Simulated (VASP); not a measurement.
# LaBi (Fm-3m) in VASP: single point with LDA

Aim: the single point of LaBi with LDA.

Everything below comes from runs of VASP 6.6.1. Logs are shortened: lines on timing, memory, paths and dates and some standing lists are left out, and cuts for length are marked.

## 1. The cell of the first run

The structure is cubic, space group Fm-3m (No. 225). Conventional cell: a = 6.565 Å, b = 6.565 Å, c = 6.565 Å, α = 90.00°, β = 90.00°, γ = 90.00°. Within 4.3 Å of La (site symmetry m-3m) lie 6 Bi at 3.28 Å. Bi (site symmetry m-3m) has 6 La at 3.28 Å within 4.3 Å.

## 2. Single point, LDA

Input file INCAR:

```
SYSTEM = LaBi
ALGO = Normal ; EDIFF = 1E-6
ENCUT = 500 ; GGA = CA
GGA_COMPAT = .FALSE. ; ISIF = 2
ISMEAR = -1 ; LASPH = .TRUE.
LCHARG = .TRUE. ; LELF = .TRUE.
LMAXMIX = 6 ; LREAL = .FALSE.
LVHAR = .TRUE. ; LWAVE = .FALSE.
NBANDS = 20 ; NELM = 200
PREC = Accurate ; SIGMA = 0.1
```

Input file KPOINTS:

```
k-points
0
G
  9 9 9
  0 0 0
```

Input file POSCAR:

```
LaBi
1.0
    0.0000000000      3.2825000000      3.2825000000
    3.2825000000      0.0000000000      3.2825000000
    3.2825000000      3.2825000000      0.0000000000
La Bi
1 1
Direct
    0.0000000000      0.0000000000      0.0000000000
    0.5000000000      0.5000000000      0.5000000000
```

Potentials or basis: VASP PAW LDA potentials, release 64 (La, Bi_d).

On the command line:

```console
> cat potpaw_LDA.64/La/POTCAR potpaw_LDA.64/Bi_d/POTCAR > POTCAR
> mpirun -np 1 vasp_std > vasp.out
```

OUTCAR:

```text
SYSTEM = LaBi
   EDIFF = 1E-6
   ENCUT = 500
   GGA = CA
   ISIF = 2
   ISMEAR = -1
   LASPH = .TRUE.
   LREAL = .FALSE.
   NELM = 200
   PREC = Accurate

 ion  position               nearest neighbor table
   1  0.000  0.000  0.000-   2 3.28   2 3.28   2 3.28   2 3.28   2 3.28   2 3.28
   2  0.500  0.500  0.500-   1 3.28   1 3.28   1 3.28   1 3.28   1 3.28   1 3.28

  LATTYP: Found a face centered cubic cell.
 ALAT       =     6.5650000000

  Lattice vectors:

 A1 = (   0.0000000000,   3.2825000000,   3.2825000000)
 A2 = (   3.2825000000,   0.0000000000,   3.2825000000)
 A3 = (   3.2825000000,   3.2825000000,   0.0000000000)

Analysis of symmetry for initial positions (statically):
=====================================================================
 Subroutine PRICEL returns:
 Original cell was already a primitive cell.

 Routine SETGRP: Setting up the symmetry group for a
 face centered cubic supercell.

 Subroutine GETGRP returns: Found 48 space group operations
 (whereof 48 operations were pure point group operations)
 out of a pool of 48 trial point group operations.

The static configuration has the point symmetry O_h .

Analysis of symmetry for dynamics (positions and initial velocities):
=====================================================================
 Subroutine PRICEL returns:
 Original cell was already a primitive cell.

 Routine SETGRP: Setting up the symmetry group for a
 face centered cubic supercell.

 Subroutine GETGRP returns: Found 48 space group operations
 (whereof 48 operations were pure point group operations)
 out of a pool of 48 trial point group operations.

The dynamic configuration has the point symmetry O_h .

 Subroutine INISYM returns: Found 48 space group operations
 (whereof 48 operations are pure point group operations),
 and found     1 'primitive' translations

----------------------------------------------------------------------------------------

                                     Primitive cell

  volume of cell :      70.7366

  direct lattice vectors                    reciprocal lattice vectors
     0.000000000  3.282500000  3.282500000    -0.152322925  0.152322925  0.152322925
     3.282500000  0.000000000  3.282500000     0.152322925 -0.152322925  0.152322925
     3.282500000  3.282500000  0.000000000     0.152322925  0.152322925 -0.152322925

  length of vectors
     4.642156018  4.642156018  4.642156018     0.263831045  0.263831045  0.263831045

  position of ions in fractional coordinates (direct lattice)
     0.000000000  0.000000000  0.000000000
     0.500000000  0.500000000  0.500000000

  ion indices of the primitive-cell ions
   primitive index   ion index
                 1           1
                 2           2

----------------------------------------------------------------------------------------

 KPOINTS: k-points

Automatic generation of k-mesh.
 Grid dimensions read from file:
 generate k-points for:    9    9    9

 Generating k-lattice:

  Cartesian coordinates                     Fractional coordinates (reciprocal lattice)
    -0.016924769  0.016924769  0.016924769     0.111111111  0.000000000  0.000000000
     0.016924769 -0.016924769  0.016924769     0.000000000  0.111111111  0.000000000
     0.016924769  0.016924769 -0.016924769     0.000000000  0.000000000  0.111111111

  Length of vectors
     0.029314561  0.029314561  0.029314561

  Shift w.r.t. Gamma in fractional coordinates (k-lattice)
     0.000000000  0.000000000  0.000000000

 Subroutine IBZKPT returns following result:
 ===========================================

 Found     35 irreducible k-points:

 Following reciprocal coordinates:
            Coordinates               Weight
  0.000000  0.000000  0.000000      1.000000
  0.111111  0.000000  0.000000      8.000000
  0.222222  0.000000  0.000000      8.000000
  0.333333  0.000000  0.000000      8.000000
  0.444444  0.000000  0.000000      8.000000
  0.111111  0.111111  0.000000      6.000000
[... 16 lines left out ...]
 -0.333333  0.333333  0.000000     12.000000
  0.444444  0.444444  0.000000      6.000000
 [... further k-points ...]
   k-points           NKPTS =     35   k-points in BZ     NKDIM =     35   number of bands    NBANDS=     20
   number of dos      NEDOS =    301   number of ions     NIONS =      2
   total plane-waves  NPLWV =  46656
   dimension x,y,z NGX =    36 NGY =   36 NGZ =   36
   dimension x,y,z NGXF=    72 NGYF=   72 NGZF=   72
   ions per type =               1   1
   NGX,Y,Z   is equivalent  to a cutoff of  12.89, 12.89, 12.89 a.u.
   NGXF,Y,Z  is equivalent  to a cutoff of  25.78, 25.78, 25.78 a.u.
 SYSTEM =  LaBi
   PREC   = accura    normal or accurate (medium, high low for compatibility)
   ISTART =      0    job   : 0-new  1-cont  2-samecut
   ICHARG =      2    charge: 1-file 2-atom 10-const
   ISPIN  =      1    spin polarized calculation?
   LNONCOLLINEAR =      F non collinear calculations
   LSORBIT =      F    spin-orbit coupling
   LASPH  =      T    aspherical Exc in radial PAW
   ENCUT  =  500.0 eV  36.75 Ry    6.06 a.u.   8.46  8.46  8.46*2*pi/ulx,y,z
   NELM   =    200;   NELMIN=  2; NELMDL= -5     # of ELM steps
   EDIFF  = 0.1E-05   stopping-criterion for ELM
   LREAL  =      F    real-space projection
   EDIFFG = 0.1E-04   stopping-criterion for IOM
   NSW    =      0    number of steps for IOM
   IBRION =     -1    ionic relax: 0-MD 1-quasi-New 2-CG
   NFREE  =      0    steps in history (QN), initial steepest desc. (CG)
   ISIF   =      2    stress and relaxation
   ISYM   =      2    0-nonsym 1-usesym 2-fastsym
   POTIM  = 0.5000    time-step for ionic-motion
   TEBEG  =    0.0;   TEEND  =   0.0 temperature during run
   PSTRESS=    0.0 pullay stress
   NELECT =      26.0000    total number of electrons
   NUPDOWN=      -1.0000    fix difference up-down
   EMIN   =  10.00;   EMAX   =-10.00  energy-range for DOS
   EFERMI =   0.00;   METHOD = LEGACY
   ISMEAR =    -1;   SIGMA  =   0.10  broadening in eV -4-tet -1-fermi 0-gaus
   EFERMI_NEDOS =   21; number of points for ismear=-14 and -15
   IALGO  =     38    algorithm
   IMIX   =      4    mixing-type and parameters
     AMIX     =   0.40;   BMIX     =  1.00
     AMIX_MAG =   1.60;   BMIX_MAG =  1.00
  volume/ion in A,a.u.               =      35.37       238.68
  Fermi-wavevector in a.u.,A,eV,Ry     =   1.172694  2.216070 18.710871  1.375210
  Thomas-Fermi vector in A             =   2.309118
   LORBIT       =      0    0 simple, 1 ext, 2 COOP (PROOUT), +10 PAW based schemes
   GGA     = CA    functional components
   LHFCALC =     F    Hartree Fock is set to
   AEXX    =    0.0000 exact exchange contribution
   IVDW    =     0    specifies the selected vdW correction
   LEPSILON=     F    determine dielectric tensor
   LRPA    =     F    only Hartree local field effects (RPA)
 non-spin polarized calculation
  energy-cutoff  :      500.00
  volume of cell :       70.74
 maximum number of plane-waves:      1823
 NGX is ok and might be reduce to    36

 number of electron      25.9999996 magnetization

 Free energy of the ion-electron system (eV)
  ---------------------------------------------------
  ext. energy  EPLUGINS =         0.00000000
  ---------------------------------------------------
  free energy    TOTEN  =       -12.29161289 eV

  energy without entropy =      -12.28011676  energy(sigma->0) =      -12.28586483

 E-fermi :   6.7443     XC(G=0):  -9.8151

 val. band max:        6.7206455427   @ k =   0.3333   0.3333   0.0000
 cond. band min:       6.9441464071   @ k =   0.0000   0.0000   0.0000
 fundamental gap:      0.2235008645
 Fermi energy:         6.7442661588

 k-point     1 :       0.0000    0.0000    0.0000
  band No.  band energies     occupation
      1     -25.8478      2.00000
      2     -14.9245      2.00000
      3     -14.9245      2.00000
      4     -14.8704      2.00000
      5     -14.8704      2.00000
      6     -14.8704      2.00000
[... 12 lines left out ...]
     19       8.7245      0.00000
     20       8.7249      0.00000

 k-point     2 :       0.1111    0.0000    0.0000
  band No.  band energies     occupation
      1     -25.8458      2.00000
      2     -14.9267      2.00000
      3     -14.9267      2.00000
      4     -14.8703      2.00000
      5     -14.8697      2.00000
      6     -14.8697      2.00000
[... 12 lines left out ...]
     19       8.6804      0.00000
     20       8.7262      0.00000

 k-point     3 :       0.2222    0.0000    0.0000
  band No.  band energies     occupation
      1     -25.8408      2.00000
      2     -14.9324      2.00000
      3     -14.9324      2.00000
      4     -14.8702      2.00000
      5     -14.8678      2.00000
      6     -14.8678      2.00000
[... 12 lines left out ...]
     19       8.6598      0.00000
     20       8.7292      0.00000

 k-point     4 :       0.3333    0.0000    0.0000
  band No.  band energies     occupation
      1     -25.8350      2.00000
      2     -14.9389      2.00000
      3     -14.9389      2.00000
      4     -14.8702      2.00000
      5     -14.8656      2.00000
      6     -14.8656      2.00000
[... 12 lines left out ...]
     19       8.6790      0.00000
     20       8.7330      0.00000

 k-point     5 :       0.4444    0.0000    0.0000
  band No.  band energies     occupation
      1     -25.8313      2.00000
      2     -14.9433      2.00000
      3     -14.9433      2.00000
      4     -14.8702      2.00000
      5     -14.8641      2.00000
      6     -14.8641      2.00000
[... 12 lines left out ...]
     19       8.6979      0.00000
     20       8.7354      0.00000
[... 353 lines left out ...]
      6     -14.8603      2.00000
[... 12 lines left out ...]
     19       8.6811      0.00000
     20       8.8868      0.00000

 k-point    22 :      -0.4444    0.3333    0.0000
  band No.  band energies     occupation
      1     -25.8284      2.00000
      2     -14.9289      2.00000
      3     -14.9188      2.00000
      4     -14.8712      2.00000
      5     -14.8616      2.00000
      6     -14.8601      2.00000
[... 12 lines left out ...]
     19       8.6872      0.00000
     20       8.7804      0.00000

 k-point    23 :      -0.3333    0.3333    0.0000
  band No.  band energies     occupation
      1     -25.8284      2.00000
      2     -14.9365      2.00000
      3     -14.9214      2.00000
      4     -14.8685      2.00000
      5     -14.8640      2.00000
      6     -14.8613      2.00000
[... 12 lines left out ...]
     19       8.6882      0.00000
     20       8.7308      0.00000

 k-point    24 :       0.4444    0.4444    0.0000
  band No.  band energies     occupation
      1     -25.8290      2.00000
      2     -14.9195      2.00000
      3     -14.9137      2.00000
      4     -14.8742      2.00000
      5     -14.8589      2.00000
      6     -14.8589      2.00000
[... 12 lines left out ...]
     19       8.6850      0.00000
     20       9.0829      0.00000

 [... further k-points ...]
[... 5 lines left out ...]
  --------------------------------------------------------------------------------------
  -------------------------------------------------------------------------------------
  Total       -0.6772078     -0.6772078     -0.6772078      0.0000000      0.0000000     -0.0000000
  in kB      -15.3386922    -15.3386922    -15.3386922      0.0000000      0.0000000     -0.0000000
  external PRESSURE =     -15.3386922 kB  Pullay stress =       0.0000000 kB

 VOLUME and BASIS-vectors are now :
 -----------------------------------------------------------------------------
  energy-cutoff  :      500.00
  volume of cell :       70.74
      direct lattice vectors                 reciprocal lattice vectors
     0.000000000  3.282500000  3.282500000    -0.152322925  0.152322925  0.152322925
     3.282500000  0.000000000  3.282500000     0.152322925 -0.152322925  0.152322925
     3.282500000  3.282500000  0.000000000     0.152322925  0.152322925 -0.152322925

 POSITION                                       TOTAL-FORCE (eV/Angst)
 -----------------------------------------------------------------------------------
      0.00000      0.00000      0.00000        -0.000000      0.000000      0.000000
      3.28250      3.28250      3.28250         0.000000     -0.000000     -0.000000
 -----------------------------------------------------------------------------------
    total drift:                                0.000000      0.000000      0.000000

  FREE ENERGIE OF THE ION-ELECTRON SYSTEM (eV)
  ---------------------------------------------------
  free  energy   TOTEN  =       -12.2916128877 eV

  energy  without entropy=      -12.2801167631  energy(sigma->0) =      -12.28586483
```

Run time: 32 s. Hardware: 1 thread of Intel Xeon Platinum 8488C (Sapphire Rapids), shared host; peak memory 0.21 GiB.

Results:

| Item | Value |
| --- | --- |
| Free energy | -12.2916 eV |
| Pressure | -1.5 GPa |
| Band gap on the k mesh | zero (bands 13 and 14 overlap by 0.44 eV) |

Caveat: spin-orbit coupling is left out, which moves the levels of the heavy elements.

The gap in the log of VASP goes by the Fermi energy; the results here count the filled bands.